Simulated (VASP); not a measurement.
# BiN (Cmmm) in VASP: relaxation of cell and atoms with PBE

Aim: the relaxation of cell and atoms of BiN with PBE.

Program: VASP 6.6.1. These are calculated values, not measurements. Logs are shortened: lines on timing, memory, paths and dates and some standing lists are left out, and cuts for length are marked.

## (1) The cell of the first run

It takes space group Cmmm (No. 65, orthorhombic). The conventional cell has a = 3.549 Å, b = 5.583 Å, c = 4.797 Å, α = 90.00°, β = 90.00°, γ = 90.00°. Within 3.4 Å of Bi (site symmetry mmm) lie 2 N at 2.40 Å and 4 Bi at 3.31 Å. Within 3.4 Å of N (site symmetry mmm) lie 2 Bi at 2.40 Å and 4 N at 3.31 Å.

The cell was generated, and may not be a known phase.

## (2) Relaxation of cell and atoms, PBE

File INCAR:

```
SYSTEM = BiN
ALGO = Normal ; EDIFF = 1E-7
EDIFFG = -0.08 ; ENCUT = 600
GGA = PE ; GGA_COMPAT = .FALSE.
IBRION = 2 ; ISIF = 3
ISMEAR = 0 ; LASPH = .TRUE.
LCHARG = .FALSE. ; LREAL = .FALSE.
LWAVE = .FALSE. ; NELM = 120
NELMIN = 4 ; NSW = 36
PREC = Accurate ; SIGMA = 0.15
```

File KPOINTS:

```
k-points
0
G
  5 5 3
  0 0 0
```

File POSCAR:

```
BiN
1.0
    1.7742521300     -2.7915822900      0.0000000000
    1.7742521300      2.7915822900      0.0000000000
    0.0000000000      0.0000000000      4.7972865600
Bi N
1 1
Direct
    0.0000000000      0.0000000000      0.5000000000
    0.0000000000      0.0000000000      0.0000000000
```

Potentials or basis: VASP PAW PBE potentials, release 64 (Bi_d, N).

Command:

```console
$ cat potpaw_PBE.64/Bi_d/POTCAR potpaw_PBE.64/N/POTCAR > POTCAR
$ mpirun -np 1 vasp_std > vasp.out
```

OUTCAR:

```text
SYSTEM = BiN
   EDIFF = 1E-7
   EDIFFG = -0.08
   ENCUT = 600
   GGA = PE
   IBRION = 2
   ISIF = 3
   ISMEAR = 0
   LASPH = .TRUE.
   LREAL = .FALSE.
   NELM = 120
   NELMIN = 4
   NSW = 36
   PREC = Accurate

 ion  position               nearest neighbor table
   1  0.000  0.000  0.500-   2 2.40   2 2.40
   2  0.000  0.000  0.000-   1 2.40   1 2.40

  LATTYP: Found a base centered orthorhombic cell.
 ALAT       =     3.5485042600
 B/A-ratio  =     1.5733853395
 C/A-ratio  =     1.3519179374

  Lattice vectors:

 A1 = (   1.7742521300,  -2.7915822900,   0.0000000000)
 A2 = (   1.7742521300,   2.7915822900,   0.0000000000)
 A3 = (   0.0000000000,   0.0000000000,   4.7972865600)

Analysis of symmetry for initial positions (statically):
=====================================================================
 Subroutine PRICEL returns:
 Original cell was already a primitive cell.

 Routine SETGRP: Setting up the symmetry group for a
 base centered orthorhombic supercell.

 Subroutine GETGRP returns: Found  8 space group operations
 (whereof  8 operations were pure point group operations)
 out of a pool of  8 trial point group operations.

The static configuration has the point symmetry D_2h.

Analysis of symmetry for dynamics (positions and initial velocities):
=====================================================================
 Subroutine PRICEL returns:
 Original cell was already a primitive cell.

 Routine SETGRP: Setting up the symmetry group for a
 base centered orthorhombic supercell.

 Subroutine GETGRP returns: Found  8 space group operations
 (whereof  8 operations were pure point group operations)
 out of a pool of  8 trial point group operations.

The dynamic configuration has the point symmetry D_2h.

 Subroutine INISYM returns: Found  8 space group operations
 (whereof  8 operations are pure point group operations),
 and found     1 'primitive' translations

----------------------------------------------------------------------------------------

                                     Primitive cell

  volume of cell :      47.5216

  direct lattice vectors                    reciprocal lattice vectors
     1.774252130 -2.791582290  0.000000000     0.281808877 -0.179109891  0.000000000
     1.774252130  2.791582290  0.000000000     0.281808877  0.179109891  0.000000000
     0.000000000  0.000000000  4.797286560     0.000000000  0.000000000  0.208451171

  length of vectors
     3.307703479  3.307703479  4.797286560     0.333911060  0.333911060  0.208451171

  position of ions in fractional coordinates (direct lattice)
     0.000000000  0.000000000  0.500000000
     0.000000000  0.000000000  0.000000000

  ion indices of the primitive-cell ions
   primitive index   ion index
                 1           1
                 2           2

----------------------------------------------------------------------------------------

 KPOINTS: k-points

Automatic generation of k-mesh.
 Grid dimensions read from file:
 generate k-points for:    5    5    3

 Generating k-lattice:

  Cartesian coordinates                     Fractional coordinates (reciprocal lattice)
     0.056361775 -0.035821978  0.000000000     0.200000000  0.000000000  0.000000000
     0.056361775  0.035821978  0.000000000     0.000000000  0.200000000  0.000000000
     0.000000000  0.000000000  0.069483724     0.000000000  0.000000000  0.333333333

  Length of vectors
     0.066782212  0.066782212  0.069483724

  Shift w.r.t. Gamma in fractional coordinates (k-lattice)
     0.000000000  0.000000000  0.000000000

 Subroutine IBZKPT returns following result:
 ===========================================

 Found     18 irreducible k-points:

 Following reciprocal coordinates:
            Coordinates               Weight
  0.000000  0.000000  0.000000      1.000000
  0.200000  0.000000  0.000000      4.000000
  0.400000  0.000000  0.000000      4.000000
  0.200000  0.200000  0.000000      2.000000
  0.400000  0.200000  0.000000      4.000000
 -0.400000  0.200000  0.000000      4.000000
[... 10 lines left out ...]
  0.400000  0.400000  0.333333      4.000000
 -0.400000  0.400000  0.333333      4.000000
   k-points           NKPTS =     18   k-points in BZ     NKDIM =     18   number of bands    NBANDS=     14
   number of dos      NEDOS =    301   number of ions     NIONS =      2
   total plane-waves  NPLWV =  31360
   dimension x,y,z NGX =    28 NGY =   28 NGZ =   40
   dimension x,y,z NGXF=    56 NGYF=   56 NGZF=   80
   ions per type =               1   1
   NGX,Y,Z   is equivalent  to a cutoff of  14.07, 14.07, 13.86 a.u.
   NGXF,Y,Z  is equivalent  to a cutoff of  28.15, 28.15, 27.72 a.u.
 SYSTEM =  BiN
   PREC   = accura    normal or accurate (medium, high low for compatibility)
   ISTART =      0    job   : 0-new  1-cont  2-samecut
   ICHARG =      2    charge: 1-file 2-atom 10-const
   ISPIN  =      1    spin polarized calculation?
   LNONCOLLINEAR =      F non collinear calculations
   LSORBIT =      F    spin-orbit coupling
   LASPH  =      T    aspherical Exc in radial PAW
   ENCUT  =  600.0 eV  44.10 Ry    6.64 a.u.   6.61  6.61  9.58*2*pi/ulx,y,z
   NELM   =    120;   NELMIN=  4; NELMDL= -5     # of ELM steps
   EDIFF  = 0.1E-06   stopping-criterion for ELM
   LREAL  =      F    real-space projection
   EDIFFG = -.8E-01   stopping-criterion for IOM
   NSW    =     36    number of steps for IOM
   IBRION =      2    ionic relax: 0-MD 1-quasi-New 2-CG
   NFREE  =      1    steps in history (QN), initial steepest desc. (CG)
   ISIF   =      3    stress and relaxation
   ISYM   =      2    0-nonsym 1-usesym 2-fastsym
   POTIM  = 0.5000    time-step for ionic-motion
   TEBEG  =    0.0;   TEEND  =   0.0 temperature during run
   PSTRESS=    0.0 pullay stress
   NELECT =      20.0000    total number of electrons
   NUPDOWN=      -1.0000    fix difference up-down
   EMIN   =  10.00;   EMAX   =-10.00  energy-range for DOS
   EFERMI =   0.00;   METHOD = LEGACY
   ISMEAR =     0;   SIGMA  =   0.15  broadening in eV -4-tet -1-fermi 0-gaus
   EFERMI_NEDOS =   21; number of points for ismear=-14 and -15
   IALGO  =     38    algorithm
   IMIX   =      4    mixing-type and parameters
     AMIX     =   0.40;   BMIX     =  1.00
     AMIX_MAG =   1.60;   BMIX_MAG =  1.00
  volume/ion in A,a.u.               =      23.76       160.35
  Fermi-wavevector in a.u.,A,eV,Ry     =   1.226839  2.318390 20.478601  1.505135
  Thomas-Fermi vector in A             =   2.361825
   LORBIT       =      0    0 simple, 1 ext, 2 COOP (PROOUT), +10 PAW based schemes
   GGA     = PE    functional components
   LHFCALC =     F    Hartree Fock is set to
   AEXX    =    0.0000 exact exchange contribution
   IVDW    =     0    specifies the selected vdW correction
   LEPSILON=     F    determine dielectric tensor
   LRPA    =     F    only Hartree local field effects (RPA)
 conjugate gradient relaxation of ions
 non-spin polarized calculation
 Gauss-broadening in eV      SIGMA  =   0.15
  energy-cutoff  :      600.00
  volume of cell :       47.52
 maximum number of plane-waves:      1603
   NGX = 13   NGY = 13   NGZ = 19

--------------------------------------- Ionic step        1  -------------------------------------------

 number of electron      20.0000005 magnetization

 Free energy of the ion-electron system (eV)
  ---------------------------------------------------
  ext. energy  EPLUGINS =         0.00000000
  ---------------------------------------------------
  free energy    TOTEN  =        -8.05966275 eV

  energy without entropy =       -8.01924668  energy(sigma->0) =       -8.03945472

------------------------ aborting loop because EDIFF is reached ----------------------------------------

  FORCE on cell =-STRESS in cart. coord.  units (eV):
  Direction    XX          YY          ZZ          XY          YZ          ZX
  --------------------------------------------------------------------------------------
  -------------------------------------------------------------------------------------
  Total        0.5150238     -0.2837113     -3.2092831      0.0000000      0.0000000      0.0000000
  in kB       17.3638659     -9.5652377   -108.1999799      0.0000000      0.0000000      0.0000000
  external PRESSURE =     -33.4671172 kB  Pullay stress =       0.0000000 kB
[... 89 lines left out ...]
  FREE ENERGIE OF THE ION-ELECTRON SYSTEM (eV)
  ---------------------------------------------------
  free  energy   TOTEN  =        -8.0553052449 eV

  energy  without entropy=       -8.0477705183  energy(sigma->0) =       -8.05153788

 E-fermi :   5.8624     XC(G=0): -10.0053

 val. band max:        5.6396759797   @ k =  -0.2000   0.2000   0.3333
 cond. band min:       6.0684188826   @ k =   0.4000   0.4000   0.3333
 fundamental gap:      0.4287429030
 Fermi energy:         5.8623522925

 k-point     1 :       0.0000    0.0000    0.0000
  band No.  band energies     occupation
      1     -17.7409      2.00000
      2     -17.4700      2.00000
      3     -17.3407      2.00000
      4     -17.1590      2.00000
      5     -17.1322      2.00000
      6      -9.8904      2.00000
      7      -1.7227      2.00000
      8      -0.3053      2.00000
      9       4.6018      2.00000
     10       4.9657      2.00000
     11      12.2096      0.00000
     12      12.4188      0.00000
     13      12.4444      0.00000
     14      13.0081      0.00000
[... 273 lines left out ...]
 k-point    18 :      -0.4000    0.4000    0.3333
  band No.  band energies     occupation
      1     -17.5253      2.00000
      2     -17.3868      2.00000
      3     -17.2344      2.00000
      4     -17.2305      2.00000
      5     -17.2048      2.00000
      6      -8.1615      2.00000
      7      -4.4889      2.00000
      8       2.0146      2.00000
      9       4.4737      2.00000
     10       4.7603      2.00000
     11       6.8234      0.00000
     12       7.7363      0.00000
     13      11.9962      0.00000
     14      13.0584      0.00000

 E-fermi :   4.3248     XC(G=0):  -9.3171

 val. band max:        4.0961372891   @ k =  -0.2000   0.2000   0.3333
 cond. band min:       4.5835987367   @ k =   0.4000   0.0000   0.3333
 fundamental gap:      0.4874614476
 Fermi energy:         4.3248462404

 k-point     1 :       0.0000    0.0000    0.0000
  band No.  band energies     occupation
      1     -18.9830      2.00000
      2     -18.7916      2.00000
      3     -18.7330      2.00000
      4     -18.5724      2.00000
      5     -18.5497      2.00000
      6     -10.6598      2.00000
      7      -3.2278      2.00000
      8      -1.2863      2.00000
      9       3.1305      2.00000
     10       3.4055      2.00000
     11       9.7114      0.00000
     12      10.2456      0.00000
     13      10.3811      0.00000
     14      11.0206      0.00000
[... 273 lines left out ...]
 k-point    18 :      -0.4000    0.4000    0.3333
  band No.  band energies     occupation
      1     -18.8404      2.00000
      2     -18.7456      2.00000
      3     -18.6664      2.00000
      4     -18.6051      2.00000
      5     -18.5983      2.00000
      6      -9.3759      2.00000
      7      -5.8537      2.00000
      8       1.0744      2.00000
      9       3.1780      2.00000
     10       3.5939      2.00000
     11       4.8463      0.00000
     12       6.1929      0.00000
     13      10.4194      0.00000
     14      11.2327      0.00000

[... ionic steps 4 to 18 ...]

--------------------------------------- Ionic step       19  -------------------------------------------

 number of electron      20.0000002 magnetization

------------------------ aborting loop because EDIFF is reached ----------------------------------------

  FORCE on cell =-STRESS in cart. coord.  units (eV):
  Direction    XX          YY          ZZ          XY          YZ          ZX
  --------------------------------------------------------------------------------------
  -------------------------------------------------------------------------------------
  Total       -0.3124629     -0.1927132      0.3189029      0.0000000      0.0000000      0.0000000
  in kB      -10.2421383     -6.3168959     10.4532351      0.0000000      0.0000000      0.0000000
  external PRESSURE =      -2.0352664 kB  Pullay stress =       0.0000000 kB
[... 57 lines left out ...]
  energy  without entropy=       -8.5375369919  energy(sigma->0) =       -8.53771732

--------------------------------------- Ionic step       21  -------------------------------------------

 number of electron      20.0000005 magnetization

 Free energy of the ion-electron system (eV)
  ---------------------------------------------------
  ext. energy  EPLUGINS =         0.00000000
  ---------------------------------------------------
  free energy    TOTEN  =        -8.53962429 eV

  energy without entropy =       -8.53927035  energy(sigma->0) =       -8.53944732

 E-fermi :   4.2692     XC(G=0):  -9.2325

 val. band max:        3.9568420474   @ k =  -0.2000   0.2000   0.3333
 cond. band min:       4.5899444527   @ k =   0.4000   0.2000   0.3333
 fundamental gap:      0.6331024053
 Fermi energy:         4.2691920997

 k-point     1 :       0.0000    0.0000    0.0000
  band No.  band energies     occupation
      1     -19.1452      2.00000
      2     -18.8824      2.00000
      3     -18.8814      2.00000
      4     -18.6931      2.00000
      5     -18.6923      2.00000
      6     -10.8160      2.00000
      7      -3.1464      2.00000
      8      -1.4786      2.00000
      9       2.9616      2.00000
     10       2.9687      2.00000
     11       9.8447      0.00000
     12       9.8628      0.00000
     13       9.9608      0.00000
     14      11.0287      0.00000
[... 316 lines left out ...]
  FREE ENERGIE OF THE ION-ELECTRON SYSTEM (eV)
  ---------------------------------------------------
  free  energy   TOTEN  =        -8.5396242871 eV

  energy  without entropy=       -8.5392703487  energy(sigma->0) =       -8.53944732

 reached required accuracy - stopping structural energy minimisation
```

Run time: 3.9 min. Hardware: 1 thread of Intel Xeon 8481C, shared host; peak memory 0.19 GiB.

What came out:

| Quantity | Value |
| --- | --- |
| Free energy | -8.5396 eV |
| Relaxed volume | 24.22 Å³/atom |
| Relaxed cell | a = 3.679 Å, b = 3.679 Å, c = 4.129 Å, α = 90.00°, β = 90.00°, γ = 119.90° |
| Space group after relaxing (to 0.1 Å) | P6/mmm (No. 191) |
| Energy gained by relaxing | 240.0 meV/atom |
| Ionic steps | 21 |
| Pressure after relaxing | -0.3 GPa |
| Band gap on the k mesh | 0.63 eV (least direct gap 1.04 eV) |

The path:
| step | energy change (eV) | largest force (eV/Å) | pressure (GPa) | volume (Å³) |
| --- | --- | --- | --- | --- |
| 1 | 0.0000 | 0.0000 | -3.35 | 47.52 |
| 2 | -0.1881 | 0.0000 | 1.21 | 44.08 |
| 3 | 0.0044 | 0.0000 | 20.85 | 38.95 |
| 4 | -0.2237 | 0.0000 | 2.00 | 43.31 |
| 5 | -0.2997 | 0.0000 | 6.25 | 41.14 |
| 6 | -0.2200 | 0.0000 | 13.41 | 41.89 |
| 7 | -0.3234 | 0.0000 | 8.08 | 41.40 |
| 8 | -0.4356 | 0.0000 | 2.47 | 44.76 |
| 9 | -0.4600 | 0.0000 | -0.16 | 47.06 |
| 10 | -0.4612 | 0.0000 | -0.75 | 47.68 |
| 11 | -0.4688 | 0.0000 | 0.42 | 48.26 |
| 12 | -0.4695 | 0.0000 | 0.15 | 48.14 |
| 13 | -0.4710 | 0.0000 | -0.03 | 48.30 |
| 14 | -0.4739 | 0.0000 | -0.52 | 48.79 |
| 15 | -0.4728 | 0.0000 | -1.38 | 49.75 |
| 16 | -0.4745 | 0.0000 | -0.84 | 49.14 |
| 17 | -0.4756 | 0.0000 | -0.67 | 49.07 |
| 18 | -0.4767 | 0.0000 | -0.33 | 48.93 |
| 19 | -0.4768 | 0.0000 | -0.20 | 48.88 |
| 20 | -0.4782 | 0.0000 | -0.23 | 48.73 |
| 21 | -0.4800 | 0.0000 | -0.26 | 48.44 |

Final structure:
```
CELL_PARAMETERS angstrom
1.84213 -3.18416 0.00000
1.84213 3.18416 0.00000
0.00000 0.00000 4.12913
ATOMIC_POSITIONS crystal
Bi 0.00000 0.00000 0.50000
N 0.00000 0.00000 0.00000
```

Caveat: the k points lie up to 0.51 Å⁻¹ apart in the final cell; spin-orbit coupling is left out, which moves the levels of the heavy elements. A k mesh can miss the band edges.
